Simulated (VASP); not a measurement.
Crystal: YbSe4.

```xyz
5
Lattice="5.1760 0.0000 0.0000 0.0000 5.1760 0.0000 0.0000 0.0000 5.1760" Properties=species:S:1:pos:R:3 pbc="T T T"
Yb    2.5880    2.5880    2.5880
Se    0.0000    0.0000    0.0000
Se    2.5880    2.5880    0.0000
Se    2.5880    0.0000    2.5880
Se    0.0000    2.5880    2.5880
```

```yaml
Program: VASP 6.6.1
Task: relaxation of cell and atoms
Functional: PBE
Potentials_or_basis: VASP PAW PBE potentials, release 64 (Yb, Se)
Cutoff: 600 eV
k_mesh: 8 × 8 × 8
Occupations: gaussian, width 0.1 eV
Spin: no spin polarisation
```

At the start: pressure 4.5 GPa; volume 27.73 Å³/atom.

Task: How do energy, volume and symmetry change on relaxing?

Result: Over 7 steps the energy falls by 31.5 meV/atom and the volume is 30.64 Å³/atom (+10.5 %); space group Pm-3m (No. 221, to 0.05 Å).

Step by step:
```csv
step,energy change (eV),largest force (eV/Å),pressure (GPa),volume (Å³)
1,0.0000,0.0000,4.46,138.67
2,-0.1532,0.0000,-0.59,154.74
3,-1.6818,0.0000,471.76,151.69
4,-0.1544,0.0000,-0.44,154.41
5,-0.1567,0.0000,-0.13,153.49
6,-0.1579,0.0000,0.60,152.59
7,-0.1573,0.0000,0.04,153.18
```

Final structure:
```
Yb Se
1.0
     5.35061    0.00000    0.00000
     0.00000    5.35061    0.00000
     0.00000    0.00000    5.35061
Yb Se
1 4
Direct
  0.50000 0.50000 0.50000
  0.00000 0.00000 0.00000
  0.50000 0.50000 0.00000
  0.50000 0.00000 0.50000
  0.00000 0.50000 0.50000
```

Caveat: without U or exact exchange the f levels are misplaced, which can close gaps and shift moments and volumes.

Cost: the PBE cell relaxation behind this (5 atoms in its input) took 64 min of wall time on one MPI rank of Intel Xeon Platinum 8488C (Sapphire Rapids). The command was `mpirun -np 1 vasp_std > vasp.out`. The host was shared with other jobs, which can slow a run.
